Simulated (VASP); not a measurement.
# Ti4C in VASP: relaxation of the atoms with PBEsol

Aim: the relaxation of the atoms of Ti4C with PBEsol.

Everything below comes from runs of VASP 6.6.1. Logs are shortened: lines on timing, memory, paths and dates and some standing lists are left out, and cuts for length are marked.

**1. The cell of the first run**

The cell holds a slab with vacuum, 5 atoms: a = 2.868 Å, b = 4.055 Å, c = 19.605 Å, α = 90.00°, β = 90.00°, γ = 90.00°.

**2. Relaxation of the atoms, PBEsol**

Contents of INCAR:

```
SYSTEM = Ti4C
  PREC = Accurate
  ENCUT = 520
  EDIFF = 1E-6
  ISMEAR = 0
  SIGMA = 0.1
  LREAL = .False.
  LASPH = .True.
  NELM = 80
  ALGO = Fast
  ISIF = 2
  LWAVE = .False.
  LCHARG = .False.
  LDIPOL = .True.
  IDIPOL = 3
  DIPOL = 0.5 0.5 0.340
  GGA = PS
  IBRION = 2
  NSW = 36
  EDIFFG = -0.025
```

Contents of KPOINTS:

```
regular mesh
0
Gamma
  9 7 1
  0 0 0
```

Contents of POSCAR:

```
Ti4C
1.0
    2.8676282151      0.0000000000      0.0000000000
    0.0000000000      4.0554387137      0.0000000000
    0.0000000000      0.0000000000     19.6054200203
Ti C
4 1
Selective dynamics
Direct
    0.5000000000      0.5000000000      0.2040252132  F F F
    0.0000000000      0.0000000000      0.2771587704  F F F
    0.5000000000      0.5000000000      0.3434213386  F F F
    0.0000000000      0.0000000000      0.4134275120  F F F
    0.5000000000      0.3000000000      0.4613734371  F F T
```

Potentials or basis: VASP PAW PBE potentials, release 64 (Ti_sv, C).

Launch:

```sh
$ cat potpaw_PBE.64/Ti_sv/POTCAR potpaw_PBE.64/C/POTCAR > POTCAR
$ mpirun -np 1 vasp_std > vasp.out
```

OUTCAR:

```text
SYSTEM = Ti4C
   PREC = Accurate
   ENCUT = 520
   EDIFF = 1E-6
   ISMEAR = 0
   LREAL = .False.
   LASPH = .True.
   NELM = 80
   ISIF = 2
   GGA = PS
   IBRION = 2
   NSW = 36
   EDIFFG = -0.025

 ion  position               nearest neighbor table
   1  0.500  0.500  0.204-   3 2.73   2 2.87   2 2.87   2 2.87   2 2.87
   2  0.000  0.000  0.277-   4 2.67   3 2.80   3 2.80   3 2.80   3 2.80   1 2.87   1 2.87   1 2.87
                             1 2.87
   3  0.500  0.500  0.343-   5 2.45   1 2.73   2 2.80   2 2.80   2 2.80   2 2.80   4 2.84   4 2.84
                             4 2.84   4 2.84
   4  0.000  0.000  0.413-   5 2.10   5 2.10   2 2.67   3 2.84   3 2.84   3 2.84   3 2.84
   5  0.500  0.300  0.461-   4 2.10   4 2.10   3 2.45

  LATTYP: Found a simple orthorhombic cell.
 ALAT       =     2.8676282151
 B/A-ratio  =     1.4142135624
 C/A-ratio  =     6.8368067789

  Lattice vectors:

 A1 = (   2.8676282151,   0.0000000000,   0.0000000000)
 A2 = (   0.0000000000,   4.0554387137,   0.0000000000)
 A3 = (   0.0000000000,   0.0000000000,  19.6054200203)

Analysis of symmetry for initial positions (statically):
=====================================================================
 Subroutine PRICEL returns:
 Original cell was already a primitive cell.

 Routine SETGRP: Setting up the symmetry group for a
 simple orthorhombic supercell.

 Subroutine GETGRP returns: Found  2 space group operations
 (whereof  2 operations were pure point group operations)
 out of a pool of  8 trial point group operations.

The static configuration has the point symmetry C_1h.

Analysis of symmetry for dynamics (positions and initial velocities):
=====================================================================
 Subroutine PRICEL returns:
 Original cell was already a primitive cell.

 Routine SETGRP: Setting up the symmetry group for a
 simple orthorhombic supercell.

 Subroutine GETGRP returns: Found  2 space group operations
 (whereof  2 operations were pure point group operations)
 out of a pool of  8 trial point group operations.

The dynamic configuration has the point symmetry C_1h.

Analysis of constrained symmetry for selective dynamics:
=====================================================================
 Subroutine PRICEL returns:
[... 122 lines left out ...]
   NUPDOWN=      -1.0000    fix difference up-down
   EMIN   =  10.00;   EMAX   =-10.00  energy-range for DOS
   EFERMI =   0.00;   METHOD = LEGACY
   ISMEAR =     0;   SIGMA  =   0.10  broadening in eV -4-tet -1-fermi 0-gaus
   EFERMI_NEDOS =   21; number of points for ismear=-14 and -15
   IALGO  =     68    algorithm
   IMIX   =      4    mixing-type and parameters
     AMIX     =   0.40;   BMIX     =  1.00
     AMIX_MAG =   1.60;   BMIX_MAG =  1.00
  volume/ion in A,a.u.               =      45.60       307.73
  Fermi-wavevector in a.u.,A,eV,Ry     =   1.000223  1.890148 13.611905  1.000447
  Thomas-Fermi vector in A             =   2.132566
   LORBIT       =      0    0 simple, 1 ext, 2 COOP (PROOUT), +10 PAW based schemes
   GGA     = PS    functional components
   LHFCALC =     F    Hartree Fock is set to
   AEXX    =    0.0000 exact exchange contribution
   IVDW    =     0    specifies the selected vdW correction
   LEPSILON=     F    determine dielectric tensor
   LRPA    =     F    only Hartree local field effects (RPA)
 conjugate gradient relaxation of ions
 non-spin polarized calculation
 RMM-DIIS sequential band-by-band and
 Gauss-broadening in eV      SIGMA  =   0.10
  energy-cutoff  :      520.00
  volume of cell :      228.00
 maximum number of plane-waves:      6177
 NGX is ok and might be reduce to    24

--------------------------------------- Ionic step        1  -------------------------------------------

 number of electron      52.0000015 magnetization

 Free energy of the ion-electron system (eV)
  ---------------------------------------------------
  ext. energy  EPLUGINS =         0.00000000
  ---------------------------------------------------
  free energy    TOTEN  =       -37.94578803 eV

  energy without entropy =      -37.90542892  energy(sigma->0) =      -37.92560847

------------------------ aborting loop EDIFF was not reached (unconverged)  ----------------------------

  FORCE on cell =-STRESS in cart. coord.  units (eV):
  Direction    XX          YY          ZZ          XY          YZ          ZX
  --------------------------------------------------------------------------------------
  -------------------------------------------------------------------------------------
  Total       -0.1278493     -5.9019729     -2.9782900      0.0000000      0.8246513      0.0000000
  in kB       -0.8984047    -41.4735253    -20.9286263      0.0000000      5.7948754      0.0000000
  external PRESSURE =     -21.1001854 kB  Pullay stress =       0.0000000 kB
[... 221 lines left out ...]
--------------------------------------- Ionic step        7  -------------------------------------------

 number of electron      52.0000014 magnetization

 dipolmoment           0.000000      0.000000      0.093006 electrons x Angstroem

 Free energy of the ion-electron system (eV)
  ---------------------------------------------------
  ext. energy  EPLUGINS =         0.00000000
  ---------------------------------------------------
  free energy    TOTEN  =       -39.19901000 eV

  energy without entropy =      -39.15614258  energy(sigma->0) =      -39.17757629

 E-fermi :  -0.1383     XC(G=0):  -4.7273

 val. band max:       -0.1384289479   @ k =   0.0000   0.0000   0.0000
 cond. band min:      -0.1368357675   @ k =   0.3333   0.4286   0.0000
 fundamental gap:      0.0015931804
 Fermi energy:        -0.1382630559

 k-point     1 :       0.0000    0.0000    0.0000
  band No.  band energies     occupation
      1     -56.8138      2.00000
      2     -56.3310      2.00000
      3     -56.2444      2.00000
      4     -56.0268      2.00000
      5     -33.3187      2.00000
      6     -33.2198      2.00000
[... 669 lines left out ...]
     30       1.0410      0.00000
     31       1.2462      0.00000

------------------------ aborting loop because EDIFF is reached ----------------------------------------

 vacuum level on the upper side and lower side of the slab       (xc-potential included)         0.478        -0.934

  FORCE on cell =-STRESS in cart. coord.  units (eV):
  Direction    XX          YY          ZZ          XY          YZ          ZX
  --------------------------------------------------------------------------------------
  -------------------------------------------------------------------------------------
  Total        5.2823235     -2.8920725      3.9824974      0.0000000      0.6145153      0.0000000
  in kB       37.1192114    -20.3227710     27.9852533      0.0000000      4.3182369      0.0000000
  external PRESSURE =      14.9272312 kB  Pullay stress =       0.0000000 kB
[... 20 lines left out ...]
  FREE ENERGIE OF THE ION-ELECTRON SYSTEM (eV)
  ---------------------------------------------------
  free  energy   TOTEN  =       -39.1990100024 eV

  energy  without entropy=      -39.1561425825  energy(sigma->0) =      -39.17757629

 reached required accuracy - stopping structural energy minimisation

 vacuum level on the upper side and lower side of the slab         4.528         3.073
```

OSZICAR:

```text
N       E                     dE             d eps       ncg     rms          rms(c)
DAV:   1     0.597019739231E+03    0.59702E+03   -0.28345E+04  1512   0.163E+03
DAV:   2     0.439339914816E+02   -0.55309E+03   -0.54555E+03  1303   0.504E+02
DAV:   3    -0.329094744341E+02   -0.76843E+02   -0.74932E+02  2136   0.158E+02
DAV:   4    -0.464112865464E+02   -0.13502E+02   -0.13366E+02  1921   0.572E+01
[... 222 lines left out ...]
RMM:   5    -0.391990180934E+02    0.71641E-05   -0.20638E-04  1695   0.733E-02    0.248E-02
RMM:   6    -0.391990078656E+02    0.10228E-04   -0.49484E-05  1595   0.459E-02    0.118E-02
RMM:   7    -0.391990077885E+02    0.77090E-07   -0.30448E-05  1455   0.259E-02    0.413E-03
RMM:   8    -0.391990092807E+02   -0.14922E-05   -0.13458E-05  1263   0.130E-02    0.373E-03
RMM:   9    -0.391990100024E+02   -0.72167E-06   -0.49969E-06  1145   0.101E-02
   7 F= -.39199010E+02 E0= -.39177576E+02  d E =-.290932E-03
```

CONTCAR:

```text
Ti4C
   1.00000000000000
     2.8676282150999999    0.0000000000000000    0.0000000000000000
     0.0000000000000000    4.0554387137000001    0.0000000000000000
     0.0000000000000000    0.0000000000000000   19.6054200202999986
  Ti              C
     4     1
Selective dynamics
Direct
     0.5000000000000000    0.5000000000000000    0.2040252131999978   F   F   F
     0.0000000000000000    0.0000000000000000    0.2771587703999998   F   F   F
     0.5000000000000000    0.5000000000000000    0.3434213386000025   F   F   F
     0.0000000000000000    0.0000000000000000    0.4134275119999984   F   F   F
     0.5000000000000000    0.2999999999999972    0.4331587439505670   F   F   T

  0.00000000E+00  0.00000000E+00  0.00000000E+00
  0.00000000E+00  0.00000000E+00  0.00000000E+00
  0.00000000E+00  0.00000000E+00  0.00000000E+00
  0.00000000E+00  0.00000000E+00  0.00000000E+00
  0.00000000E+00  0.00000000E+00  0.00000000E+00
```

Run time: 55 min. Hardware: 1 thread of Oxide Virtual Turin-like, shared host; peak memory 0.37 GiB.

Results:

* Free energy: -39.1990 eV
* Energy gained by relaxing: 250.6 meV/atom
* Ionic steps: 7
* Band gap on the k mesh: zero (bands 26 and 27 overlap by 0.02 eV)

The path:
| step | energy change (eV) | largest force on free atoms (eV/Å) | pressure (GPa) |
| --- | --- | --- | --- |
| 1 | 0.0000 | 3.2124 | -2.11 |
| 2 | -0.4941 | 3.0906 | -1.40 |
| 3 | -1.2204 | 1.0204 | 2.15 |
| 4 | -1.2372 | 0.6392 | 1.04 |
| 5 | -1.2531 | 0.0617 | 1.45 |
| 6 | -1.2529 | 0.0920 | 1.56 |
| 7 | -1.2532 | 0.0052 | 1.49 |

Final structure:
```xyz
5
Lattice="2.8676 0.0000 0.0000 0.0000 4.0554 0.0000 0.0000 0.0000 19.6054" Properties=species:S:1:pos:R:3 pbc="T T T"
Ti    1.4338    2.0277    4.0000
Ti    0.0000    0.0000    5.4338
Ti    1.4338    2.0277    6.7329
Ti    0.0000    0.0000    8.1054
C     1.4338    1.2166    8.4923
```

Levels at points of the mesh, in eV from the Fermi level:
| k point | band 23 | band 24 | band 25 | band 26 | band 27 | band 28 | band 29 | band 30 |
| --- | --- | --- | --- | --- | --- | --- | --- | --- |
| (0.00, 0.00, 0.00) | -1.27 | -0.99 | -0.05 | 0.00 | 0.25 | 0.35 | 0.79 | 1.17 |

Caveat: the PAW data sets were made with another functional, which shifts forces and pressure a little.
